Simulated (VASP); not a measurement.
# MgSe (Fm-3m) in VASP: elastic constants with r2SCAN

Aim: the elastic constants of MgSe with r2SCAN.

All numbers are computed with VASP 6.6.1; they aren't measurements. Logs are shortened: lines on timing, memory, paths and dates and some standing lists are left out, and cuts for length are marked.

### Step 1. The cell of the first run

The structure is cubic, space group Fm-3m (No. 225). The conventional cell has a = 5.374 Å, b = 5.374 Å, c = 5.374 Å, α = 90.00°, β = 90.00°, γ = 90.00°. Mg (site symmetry m-3m) has 6 Se at 2.69 Å within 3.5 Å. Within 3.5 Å of Se (site symmetry m-3m) lie 6 Mg at 2.69 Å.

### Step 2. Elastic constants, r2SCAN

INCAR

```
SYSTEM = MgSe
  ALGO = Normal
  EDIFF = 1E-8
  ENCUT = 660
  GGA_COMPAT = .False.
  IBRION = 6
  ISIF = 3
  ISMEAR = 0
  LASPH = .True.
  LCHARG = .False.
  LMIXTAU = .True.
  LREAL = .False.
  LWAVE = .False.
  METAGGA = R2SCAN
  NBANDS = 11
  NELM = 120
  NFREE = 2
  NSW = 1
  POTIM = 0.015
  PREC = Accurate
  SIGMA = 0.01
```

KPOINTS

```
k-points
0
Gamma
  8 8 8
  0 0 0
```

POSCAR

```
MgSe
1.0
    0.0000000000      2.6872257816      2.6872257816
    2.6872257816      0.0000000000      2.6872257816
    2.6872257816      2.6872257816      0.0000000000
Mg Se
1 1
Direct
    0.0000000000      0.0000000000      0.0000000000
    0.5000000000      0.5000000000      0.5000000000
```

Potentials or basis: VASP PAW PBE potentials, release 64 (Mg, Se).

Run with:

```bash
> cat potpaw_PBE.64/Mg/POTCAR potpaw_PBE.64/Se/POTCAR > POTCAR
> mpirun -np 1 vasp_std > vasp.out
```

OUTCAR:

```text
SYSTEM = MgSe
   EDIFF = 1E-8
   ENCUT = 660
   IBRION = 6
   ISIF = 3
   ISMEAR = 0
   LASPH = .True.
   LREAL = .False.
   METAGGA = R2SCAN
   NELM = 120
   NFREE = 2
   NSW = 1
   POTIM = 0.015
   PREC = Accurate

 ion  position               nearest neighbor table
   1  0.000  0.000  0.000-   2 2.69   2 2.69   2 2.69   2 2.69   2 2.69   2 2.69
   2  0.500  0.500  0.500-   1 2.69   1 2.69   1 2.69   1 2.69   1 2.69   1 2.69

  LATTYP: Found a face centered cubic cell.
 ALAT       =     5.3744515632

  Lattice vectors:

 A1 = (   0.0000000000,   2.6872257816,   2.6872257816)
 A2 = (   2.6872257816,   0.0000000000,   2.6872257816)
 A3 = (   2.6872257816,   2.6872257816,   0.0000000000)

Analysis of symmetry for initial positions (statically):
=====================================================================
 Subroutine PRICEL returns:
 Original cell was already a primitive cell.

 Routine SETGRP: Setting up the symmetry group for a
 face centered cubic supercell.

 Subroutine GETGRP returns: Found 48 space group operations
 (whereof 48 operations were pure point group operations)
 out of a pool of 48 trial point group operations.

The static configuration has the point symmetry O_h .

Analysis of symmetry for dynamics (positions and initial velocities):
=====================================================================
 Subroutine PRICEL returns:
 Original cell was already a primitive cell.

 Routine SETGRP: Setting up the symmetry group for a
 face centered cubic supercell.

 Subroutine GETGRP returns: Found 48 space group operations
 (whereof 48 operations were pure point group operations)
 out of a pool of 48 trial point group operations.

The dynamic configuration has the point symmetry O_h .

 Subroutine INISYM returns: Found 48 space group operations
[... 941 lines left out ...]

[... ionic steps 4 to 14 ...]

--------------------------------------- Ionic step       15  -------------------------------------------

 number of electron       8.0000000 magnetization

------------------------ aborting loop because EDIFF is reached ----------------------------------------
[... 67 lines left out ...]
--------------------------------------- Ionic step       17  -------------------------------------------

 number of electron       8.0000000 magnetization

 Free energy of the ion-electron system (eV)
  ---------------------------------------------------
  ext. energy  EPLUGINS =         0.00000000
  ---------------------------------------------------
  free energy    TOTEN  =       -21.35942283 eV

  energy without entropy =      -21.35942283  energy(sigma->0) =      -21.35942283

 E-fermi :   3.4408     XC(G=0): -10.0419

 val. band max:        3.3357573642   @ k =   0.0000   0.0000   0.0000
 cond. band min:       5.8705170664   @ k =   0.5000   0.5000   0.0000
 fundamental gap:      2.5347597022
 Fermi energy:         3.4407531999
[... 365 lines left out ...]
  FREE ENERGIE OF THE ION-ELECTRON SYSTEM (eV)
  ---------------------------------------------------
  free  energy   TOTEN  =       -21.3594228323 eV

  energy  without entropy=      -21.3594228323  energy(sigma->0) =      -21.35942283

 INTERNAL STRAIN TENSORS FROM STRAINED CELLS
 ============================================

 INTERNAL STRAIN TENSOR FOR ION    1 for displacements in x,y,z  (eV/Angst):
          X           Y           Z          XY          YZ          ZX
  --------------------------------------------------------------------------------
  x    -0.00000    -0.00000     0.00000     0.00000    -0.00000    -0.00000
  y     0.00000     0.00000    -0.00000    -0.00000     0.00000     0.00000
  z    -0.00000     0.00000    -0.00000     0.00000    -0.00000    -0.00000

 INTERNAL STRAIN TENSORS FROM DISPLACED ATOMS
 ============================================

 INTERNAL STRAIN TENSOR FOR ION    1 for displacements in x,y,z  (eV/Angst):
          X           Y           Z          XY          YZ          ZX
  --------------------------------------------------------------------------------
  x     0.00000     0.00000     0.00000     0.00000     0.00000     0.00000
  y     0.00000     0.00000     0.00000     0.00000     0.00000     0.00000
  z     0.00000     0.00000     0.00000     0.00000     0.00000     0.00000

 INTERNAL STRAIN TENSOR FOR ION    2 for displacements in x,y,z  (eV/Angst):
          X           Y           Z          XY          YZ          ZX
  --------------------------------------------------------------------------------
  x     0.00000     0.00000     0.00000     0.00000     0.00000     0.00000
  y     0.00000     0.00000     0.00000     0.00000     0.00000     0.00000
  z     0.00000     0.00000     0.00000     0.00000     0.00000     0.00000

 Eigenvectors and eigenvalues of the dynamical matrix
 ----------------------------------------------------

   1 f  =    6.409085 THz    40.269471 2PiTHz  213.784075 cm-1    26.505835 meV
             X         Y         Z           dx          dy          dz
      0.000000  0.000000  0.000000     0.876157   -0.000000    0.000000
      2.687226  2.687226  2.687226    -0.482026    0.000000    0.000000
[... 21 lines left out ...]
   6 f/i=    0.022838 THz     0.143493 2PiTHz    0.761783 cm-1     0.094449 meV
             X         Y         Z           dx          dy          dz
      0.000000  0.000000  0.000000     0.467357   -0.114026   -0.030399
      2.687226  2.687226  2.687226     0.849495   -0.207260   -0.055255

--------------------------------------------------------------------------------------------------------

 ELASTIC MODULI CONTR FROM IONIC RELAXATION (kBar)
 Direction    XX          YY          ZZ          XY          YZ          ZX
 --------------------------------------------------------------------------------
 XX           0.0000      0.0000      0.0000      0.0000      0.0000      0.0000
 YY           0.0000      0.0000      0.0000      0.0000      0.0000      0.0000
 ZZ           0.0000      0.0000      0.0000      0.0000      0.0000      0.0000
 XY           0.0000      0.0000      0.0000      0.0000      0.0000      0.0000
 YZ           0.0000      0.0000      0.0000      0.0000      0.0000      0.0000
 ZX           0.0000      0.0000      0.0000      0.0000      0.0000      0.0000
 --------------------------------------------------------------------------------

 TOTAL ELASTIC MODULI (kBar)
 Direction    XX          YY          ZZ          XY          YZ          ZX
 --------------------------------------------------------------------------------
 XX        1556.0650    397.6616    397.6616      0.0000     -0.0000      0.0000
 YY         397.6616   1556.0650    397.6616     -0.0000     -0.0000     -0.0000
 ZZ         397.6616    397.6616   1556.0650      0.0000     -0.0000      0.0000
 XY           0.0000     -0.0000      0.0000    518.7798     -0.0000      0.0000
 YZ          -0.0000     -0.0000     -0.0000     -0.0000    518.7798      0.0000
 ZX           0.0000     -0.0000      0.0000      0.0000      0.0000    518.7798
 --------------------------------------------------------------------------------
```

OSZICAR:

```text
N       E                     dE             d eps       ncg     rms          rms(c)
DAV:   1     0.133481199215E+02    0.13348E+02   -0.41552E+03   646   0.743E+02
DAV:   2    -0.209446623446E+02   -0.34293E+02   -0.32119E+02   836   0.105E+02
DAV:   3    -0.226549231585E+02   -0.17103E+01   -0.17073E+01   815   0.259E+01
[... 311 lines left out ...]
DAV:   9    -0.213594227896E+02   -0.29861E-06   -0.75514E-07  1358   0.703E-03    0.116E-03
DAV:  10    -0.213594228199E+02   -0.30336E-07   -0.39546E-08  1544   0.162E-03    0.866E-04
DAV:  11    -0.213594228437E+02   -0.23816E-07   -0.93648E-09  1325   0.883E-04    0.181E-04
DAV:  12    -0.213594228315E+02    0.12197E-07   -0.29107E-09   693   0.471E-04    0.118E-04
DAV:  13    -0.213594228323E+02   -0.79393E-09   -0.22710E-10   679   0.150E-04
  17 F= -.21359423E+02 E0= -.21359423E+02  d E =-.359378E-52
```

stdout:

```text
POSCAR found type information on POSCAR MgSe
 POSCAR found :  2 types and       2 ions
 scaLAPACK will be used
 -----------------------------------------------------------------------------
|                                                                             |
|                                                                             |
|     You enforced a specific xc type in the INCAR file but a different       |
|     I HOPE YOU KNOW WHAT YOU ARE DOING!                                     |
|                                                                             |
[... 33 lines left out ...]
 Finite differences progress:
 bond charge predicted
 Finite differences progress:
 bond charge predicted
 Finite differences progress:
 bond charge predicted
 Finite differences progress:
 bond charge predicted
 Finite differences progress:
 bond charge predicted
 Finite differences progress:
```

Run time: 19 min. Hardware: 1 thread of Intel Xeon 6975P-C (Granite Rapids), shared host; peak memory 0.33 GiB.

Results:

| Item | Value |
| --- | --- |
| Elastic constants C11, C12, C44 | 159, 43, 52 GPa |
| Voigt bulk modulus | 82 GPa |
| Highest phonon frequency at Γ, LO-TO splitting left out | 214 cm⁻¹ |

Phonon frequencies in cm⁻¹ (negative: imaginary):
```csv
q point,frequencies
"(0.000, 0.000, 0.000)",-1 -1 -1 214 214 214
```

Elastic tensor in Voigt notation (GPa, in the Cartesian axes of the cell as first typed):
```
159  43  43   0   0   0
 43 159  43   0   0   0
 43  43 159   0   0   0
  0   0   0  52   0   0
  0   0   0   0  52   0
  0   0   0   0   0  52
```

Clamped-ion elastic tensor (GPa):
```
159  43  43   0   0   0
 43 159  43   0   0   0
 43  43 159   0   0   0
  0   0   0  52   0   0
  0   0   0   0  52   0
  0   0   0   0   0  52
```

Note on the elastic constants: the cell is under a pressure of 3.7 GPa, the mean of the first three numbers on OUTCAR's first "in kB" line. VASP's IBRION = 6 tables leave the pressure out of the nine constants of the upper-left block (C11, C12, …, C33). This is a convention, and it matters only for a stressed cell: the moduli and the test of stability need the slopes of stress against strain, which include it. So 3.7 GPa was added to those nine, and the others, such as C44, are unchanged. That makes C11 159 GPa in place of 156, and the Voigt bulk modulus 82 GPa in place of 78. The table in the OUTCAR excerpt is as VASP printed it.

Caveat: the cell is under stress, which shifts elastic constants; the PAW data sets were made with another functional, which shifts forces and pressure a little.
